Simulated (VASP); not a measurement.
# CmI3 (Fm-3m) in VASP: single point with PBEsol

Aim: the single point of CmI3 with PBEsol.

All numbers are computed with VASP 6.6.1; they aren't measurements. Logs are shortened: lines on timing, memory, paths and dates and some standing lists are left out, and cuts for length are marked.

## (1) The cell of the first run

Symmetry: Fm-3m, No. 225, cubic system. Conventional cell: a = 7.816 Å, b = 7.816 Å, c = 7.816 Å, α = 90.00°, β = 90.00°, γ = 90.00°. Within 4.4 Å of Cm (site symmetry m-3m) lie 14 I at 3.38 to 3.91 Å. I (site symmetry m-3m) has 8 I at 3.38 Å and 6 Cm at 3.91 Å within 4.4 Å. Within 4.4 Å of I (site symmetry -43m) lie 4 Cm at 3.38 Å and 10 I at 3.38 to 3.91 Å.

## (2) Single point, PBEsol, collinear spin (29.85 Å³/atom)

INCAR

```
PREC     = Accurate       # precision mode
ENCUT    = 520            # plane-wave cutoff, eV
EDIFF    = 1E-6           # SCF threshold, eV
ISMEAR   = 0              # smearing method
SIGMA    = 0.05           # smearing width, eV
LREAL    = False          # projectors in reciprocal space
LASPH    = True           # aspherical terms in the spheres
NELM     = 150            # most SCF steps
ALGO     = Fast           # electronic algorithm
ISIF     = 2              # what is computed and relaxed
LWAVE    = False          # write WAVECAR
LCHARG   = False          # write CHGCAR
ISPIN    = 2              # spin polarisation
MAGMOM   = 7.44 0 0 0     # initial moments
LORBIT   = 11             # projections on sites
LMAXMIX  = 6              # l up to which the mixer works
GGA      = PS             # functional
NBANDS   = 32             # bands
```

KPOINTS

```
Automatic mesh
0
Gamma
  8 8 8
```

POSCAR

```
CmI3
1.0
    0.0000000000      3.9081493908      3.9081493908
    3.9081493908      0.0000000000      3.9081493908
    3.9081493908      3.9081493908      0.0000000000
Cm I
1 3
Direct
    0.0000000000      0.0000000000      0.0000000000
    0.5000000000      0.5000000000      0.5000000000
    0.2500000000      0.2500000000      0.2500000000
    0.7500000000      0.7500000000      0.7500000000
```

Potentials or basis: VASP PAW PBE potentials, release 64 (Cm, I).

Launch:

```console
$ cat potpaw_PBE.64/Cm/POTCAR potpaw_PBE.64/I/POTCAR > POTCAR
$ mpirun -np 1 vasp_std > vasp.out
```

OUTCAR:

```text
PREC = Accurate
   ENCUT = 520
   EDIFF = 1E-6
   ISMEAR = 0
   LREAL = False
   LASPH = True
   NELM = 150
   ISIF = 2
   ISPIN = 2
   LORBIT = 11
   GGA = PS

 ion  position               nearest neighbor table
   1  0.000  0.000  0.000-   4 3.38   4 3.38   4 3.38   3 3.38   3 3.38   3 3.38   4 3.38   3 3.38

   2  0.500  0.500  0.500-   3 3.38   3 3.38   3 3.38   4 3.38   4 3.38   4 3.38   4 3.38   3 3.38

   3  0.250  0.250  0.250-   1 3.38   1 3.38   1 3.38   2 3.38   2 3.38   2 3.38   2 3.38   1 3.38

   4  0.750  0.750  0.750-   2 3.38   2 3.38   2 3.38   1 3.38   1 3.38   1 3.38   2 3.38   1 3.38

  LATTYP: Found a face centered cubic cell.
 ALAT       =     7.8162987816

  Lattice vectors:

 A1 = (   0.0000000000,   3.9081493908,   3.9081493908)
 A2 = (   3.9081493908,   0.0000000000,   3.9081493908)
 A3 = (   3.9081493908,   3.9081493908,   0.0000000000)

Analysis of symmetry for initial positions (statically):
=====================================================================
 Subroutine PRICEL returns:
 Original cell was already a primitive cell.

 Routine SETGRP: Setting up the symmetry group for a
 face centered cubic supercell.

 Subroutine GETGRP returns: Found 48 space group operations
 (whereof 48 operations were pure point group operations)
 out of a pool of 48 trial point group operations.

The static configuration has the point symmetry O_h .

Analysis of symmetry for dynamics (positions and initial velocities):
=====================================================================
 Subroutine PRICEL returns:
 Original cell was already a primitive cell.

 Routine SETGRP: Setting up the symmetry group for a
 face centered cubic supercell.

 Subroutine GETGRP returns: Found 48 space group operations
 (whereof 48 operations were pure point group operations)
 out of a pool of 48 trial point group operations.

The dynamic configuration has the point symmetry O_h .

Analysis of structural, dynamic, and magnetic symmetry:
=====================================================================
 Subroutine PRICEL returns:
 Original cell was already a primitive cell.

 Routine SETGRP: Setting up the symmetry group for a
 face centered cubic supercell.

 Subroutine GETGRP returns: Found 48 space group operations
 (whereof 48 operations were pure point group operations)
 out of a pool of 48 trial point group operations.

The overall configuration has the point symmetry O_h .

 Subroutine INISYM returns: Found 48 space group operations
 (whereof 48 operations are pure point group operations),
 and found     1 'primitive' translations

----------------------------------------------------------------------------------------

                                     Primitive cell

  volume of cell :     119.3833

  direct lattice vectors                    reciprocal lattice vectors
     0.000000000  3.908149391  3.908149391    -0.127937791  0.127937791  0.127937791
     3.908149391  0.000000000  3.908149391     0.127937791 -0.127937791  0.127937791
     3.908149391  3.908149391  0.000000000     0.127937791  0.127937791 -0.127937791

  length of vectors
     5.526957872  5.526957872  5.526957872     0.221594754  0.221594754  0.221594754

  position of ions in fractional coordinates (direct lattice)
     0.000000000  0.000000000  0.000000000
     0.500000000  0.500000000  0.500000000
     0.250000000  0.250000000  0.250000000
     0.750000000  0.750000000  0.750000000

  ion indices of the primitive-cell ions
   primitive index   ion index
                 1           1
                 2           2
                 3           3
                 4           4

----------------------------------------------------------------------------------------

 KPOINTS: Automatic mesh

Automatic generation of k-mesh.
 Grid dimensions read from file:
 generate k-points for:    8    8    8

 Generating k-lattice:

  Cartesian coordinates                     Fractional coordinates (reciprocal lattice)
    -0.015992224  0.015992224  0.015992224     0.125000000  0.000000000  0.000000000
     0.015992224 -0.015992224  0.015992224     0.000000000  0.125000000  0.000000000
     0.015992224  0.015992224 -0.015992224     0.000000000  0.000000000  0.125000000

  Length of vectors
     0.027699344  0.027699344  0.027699344

  Shift w.r.t. Gamma in fractional coordinates (k-lattice)
     0.000000000  0.000000000  0.000000000

 Subroutine IBZKPT returns following result:
 ===========================================

 Found     29 irreducible k-points:

 Following reciprocal coordinates:
            Coordinates               Weight
  0.000000  0.000000  0.000000      1.000000
  0.125000  0.000000  0.000000      8.000000
  0.250000  0.000000  0.000000      8.000000
  0.375000  0.000000  0.000000      8.000000
  0.500000  0.000000  0.000000      4.000000
  0.125000  0.125000  0.000000      6.000000
[... 16 lines left out ...]
  0.500000  0.250000  0.125000     48.000000
 -0.375000  0.250000  0.125000     24.000000
 [... further k-points ...]
   k-points           NKPTS =     29   k-points in BZ     NKDIM =     29   number of bands    NBANDS=     32
   number of dos      NEDOS =    301   number of ions     NIONS =      4
   total plane-waves  NPLWV =  74088
   dimension x,y,z NGX =    42 NGY =   42 NGZ =   42
   dimension x,y,z NGXF=    84 NGYF=   84 NGZF=   84
   ions per type =               1   3
   NGX,Y,Z   is equivalent  to a cutoff of  12.63, 12.63, 12.63 a.u.
   NGXF,Y,Z  is equivalent  to a cutoff of  25.27, 25.27, 25.27 a.u.
 SYSTEM =  unknown system
   PREC   = accura    normal or accurate (medium, high low for compatibility)
   ISTART =      0    job   : 0-new  1-cont  2-samecut
   ICHARG =      2    charge: 1-file 2-atom 10-const
   ISPIN  =      2    spin polarized calculation?
   LNONCOLLINEAR =      F non collinear calculations
   LSORBIT =      F    spin-orbit coupling
   LASPH  =      T    aspherical Exc in radial PAW
   ENCUT  =  520.0 eV  38.22 Ry    6.18 a.u.  10.28 10.28 10.28*2*pi/ulx,y,z
   NELM   =    150;   NELMIN=  2; NELMDL= -5     # of ELM steps
   EDIFF  = 0.1E-05   stopping-criterion for ELM
   LREAL  =      F    real-space projection
   EDIFFG = 0.1E-04   stopping-criterion for IOM
   NSW    =      0    number of steps for IOM
   IBRION =     -1    ionic relax: 0-MD 1-quasi-New 2-CG
   NFREE  =      0    steps in history (QN), initial steepest desc. (CG)
   ISIF   =      2    stress and relaxation
   ISYM   =      2    0-nonsym 1-usesym 2-fastsym
   POTIM  = 0.5000    time-step for ionic-motion
   TEBEG  =    0.0;   TEEND  =   0.0 temperature during run
   PSTRESS=    0.0 pullay stress
   NELECT =      39.0000    total number of electrons
   NUPDOWN=      -1.0000    fix difference up-down
   EMIN   =  10.00;   EMAX   =-10.00  energy-range for DOS
   EFERMI =   0.00;   METHOD = LEGACY
   ISMEAR =     0;   SIGMA  =   0.05  broadening in eV -4-tet -1-fermi 0-gaus
   EFERMI_NEDOS =   21; number of points for ismear=-14 and -15
   IALGO  =     68    algorithm
   IMIX   =      4    mixing-type and parameters
     AMIX     =   0.40;   BMIX     =  1.00
     AMIX_MAG =   1.60;   BMIX_MAG =  1.00
  volume/ion in A,a.u.               =      29.85       201.41
  Fermi-wavevector in a.u.,A,eV,Ry     =   1.127497  2.130659 17.296385  1.271248
  Thomas-Fermi vector in A             =   2.264183
   LORBIT       =     11    0 simple, 1 ext, 2 COOP (PROOUT), +10 PAW based schemes
   GGA     = PS    functional components
   LHFCALC =     F    Hartree Fock is set to
   AEXX    =    0.0000 exact exchange contribution
   IVDW    =     0    specifies the selected vdW correction
   LEPSILON=     F    determine dielectric tensor
   LRPA    =     F    only Hartree local field effects (RPA)
 spin polarized calculation
 RMM-DIIS sequential band-by-band and
 Gauss-broadening in eV      SIGMA  =   0.05
  energy-cutoff  :      520.00
  volume of cell :      119.38
 maximum number of plane-waves:      3250
 NGX is ok and might be reduce to    42
   NGX = 21   NGY = 21   NGZ = 21

 number of electron      38.9999996 magnetization       0.0664203

 number of electron      38.9999997 magnetization      -0.8700732

 Free energy of the ion-electron system (eV)
  ---------------------------------------------------
  ext. energy  EPLUGINS =         0.00000000
  ---------------------------------------------------
  free energy    TOTEN  =       -21.97362534 eV

  energy without entropy =      -21.94572134  energy(sigma->0) =      -21.95967334

 E-fermi :   7.7575     XC(G=0): -10.2595

 val. band max:        7.7571766136   @ k =   0.5000   0.3750   0.0000
 cond. band min:       7.7597545516   @ k =   0.5000   0.2500   0.1250
 fundamental gap:      0.0025779380
 Fermi energy:         7.7575278477

 spin component 1

 k-point     1 :       0.0000    0.0000    0.0000
  band No.  band energies     occupation
      1     -41.7312      1.00000
      2     -12.2364      1.00000
      3     -12.2363      1.00000
      4     -12.2363      1.00000
      5      -6.7074      1.00000
      6      -4.7435      1.00000
[... 23 lines left out ...]
     30      19.9938      0.00000
     31      19.9948      0.00000

 k-point     2 :       0.1250    0.0000    0.0000
  band No.  band energies     occupation
      1     -41.7312      1.00000
      2     -12.2437      1.00000
      3     -12.2370      1.00000
      4     -12.2369      1.00000
      5      -6.6185      1.00000
      6      -4.7950      1.00000
[... 740 lines left out ...]
 k-point    24 :      -0.3750    0.2500    0.1250
  band No.  band energies     occupation
      1     -41.7311      1.00000
      2     -12.2770      1.00000
      3     -12.2537      1.00000
      4     -12.2430      1.00000
      5      -5.5831      1.00000
      6      -5.3636      1.00000
[... 23 lines left out ...]
     30      13.5405      0.00000
     31      14.3693      0.00000

 [... further k-points ...]

 spin component 2

 k-point     1 :       0.0000    0.0000    0.0000
  band No.  band energies     occupation
      1     -42.2255      1.00000
      2     -12.6060      1.00000
      3     -12.6059      1.00000
      4     -12.6059      1.00000
      5      -6.6915      1.00000
      6      -4.7173      1.00000
[... 23 lines left out ...]
     30      15.1598      0.00000
     31      15.1598      0.00000

 k-point     2 :       0.1250    0.0000    0.0000
  band No.  band energies     occupation
      1     -42.2254      1.00000
      2     -12.6125      1.00000
      3     -12.6065      1.00000
      4     -12.6065      1.00000
      5      -6.6031      1.00000
      6      -4.7694      1.00000
[... 740 lines left out ...]
 k-point    24 :      -0.3750    0.2500    0.1250
  band No.  band energies     occupation
      1     -42.2254      1.00000
      2     -12.6426      1.00000
      3     -12.6217      1.00000
      4     -12.6121      1.00000
      5      -5.5689      1.00000
      6      -5.3444      1.00000
[... 23 lines left out ...]
     30      13.4932      0.00000
     31      14.3234      0.00000

 [... further k-points ...]

 [bands above 31 left out]

------------------------ aborting loop because EDIFF is reached ----------------------------------------

  FORCE on cell =-STRESS in cart. coord.  units (eV):
  Direction    XX          YY          ZZ          XY          YZ          ZX
  --------------------------------------------------------------------------------------
  -------------------------------------------------------------------------------------
  Total        1.0471541      1.0471541      1.0471541     -0.0000000     -0.0000000      0.0000000
  in kB       14.0532800     14.0532800     14.0532800     -0.0000000     -0.0000000      0.0000000
  external PRESSURE =      14.0532800 kB  Pullay stress =       0.0000000 kB

 VOLUME and BASIS-vectors are now :
 -----------------------------------------------------------------------------
  energy-cutoff  :      520.00
  volume of cell :      119.38
      direct lattice vectors                 reciprocal lattice vectors
     0.000000000  3.908149391  3.908149391    -0.127937791  0.127937791  0.127937791
     3.908149391  0.000000000  3.908149391     0.127937791 -0.127937791  0.127937791
     3.908149391  3.908149391  0.000000000     0.127937791  0.127937791 -0.127937791

 POSITION                                       TOTAL-FORCE (eV/Angst)
 -----------------------------------------------------------------------------------
      0.00000      0.00000      0.00000        -0.000000     -0.000000     -0.000000
      3.90815      3.90815      3.90815        -0.000000     -0.000000     -0.000000
      1.95407      1.95407      1.95407         0.000000      0.000000      0.000000
      5.86222      5.86222      5.86222        -0.000000     -0.000000     -0.000000
 -----------------------------------------------------------------------------------
    total drift:                               -0.000000      0.000000      0.000000

  FREE ENERGIE OF THE ION-ELECTRON SYSTEM (eV)
  ---------------------------------------------------
  free  energy   TOTEN  =       -21.9736253440 eV

  energy  without entropy=      -21.9457213378  energy(sigma->0) =      -21.95967334

 total charge

# of ion       s       p       d       f       tot
--------------------------------------------------
    1        2.119   6.219   0.385   7.388  16.110
    2        1.534   2.726   0.036   0.000   4.295
    3        1.521   2.730   0.043   0.000   4.294
    4        1.521   2.730   0.043   0.000   4.294
--------------------------------------------------
tot          6.695  14.404   0.506   7.388  28.994

 magnetization (x)

# of ion       s       p       d       f       tot
--------------------------------------------------
    1       -0.004   0.017  -0.010  -0.895  -0.892
    2        0.001   0.013   0.001   0.000   0.015
    3        0.003   0.024  -0.001   0.000   0.026
    4        0.003   0.024  -0.001   0.000   0.026
--------------------------------------------------
tot          0.002   0.078  -0.010  -0.895  -0.825
```

It took 8.4 min on 1 thread of Intel Xeon 6975P-C (Granite Rapids), shared host; peak memory 0.45 GiB.

What came out:

* Free energy: -21.9736 eV
* Pressure: 1.4 GPa
* Net moment: -0.87 μB per cell
* Site moments: Cm -0.89; I +0.01, +0.03 (each value once) μB
* Valence electrons inside the program's atomic spheres: Cm 16.11; I 4.29

Levels at points of the mesh, in eV from the Fermi level:
Spin up:
| k point | band 16 | band 17 | band 18 | band 19 | band 20 | band 21 | band 22 | band 23 |
| --- | --- | --- | --- | --- | --- | --- | --- | --- |
| (0.00, 0.00, 0.00) | -1.01 | -0.52 | 0.03 | 0.03 | 0.03 | 1.14 | 1.14 | 2.14 |
| (0.50, 0.00, 0.00) | -0.59 | -0.40 | -0.16 | -0.15 | -0.15 | 0.68 | 0.68 | 3.01 |
| (0.50, 0.50, 0.00) | -0.75 | -0.13 | -0.10 | 0.26 | 0.26 | 0.52 | 0.70 | 0.70 |
Spin down:
```
           k point  band 18  band 19  band 20  band 21  band 22  band 23
(0.00, 0.00, 0.00)    -0.88    -0.88     0.14     0.14     0.14     0.24
(0.50, 0.00, 0.00)    -0.59    -0.06    -0.04    -0.04     0.32     2.87
(0.50, 0.50, 0.00)    -0.65    -0.65     0.01     0.36     0.36     0.51
```

Caveat: the magnetic or orbital state may not be the lowest; the PAW data sets were made with another functional, which shifts forces and pressure a little; spin-orbit coupling is left out, which moves the levels of the heavy elements.
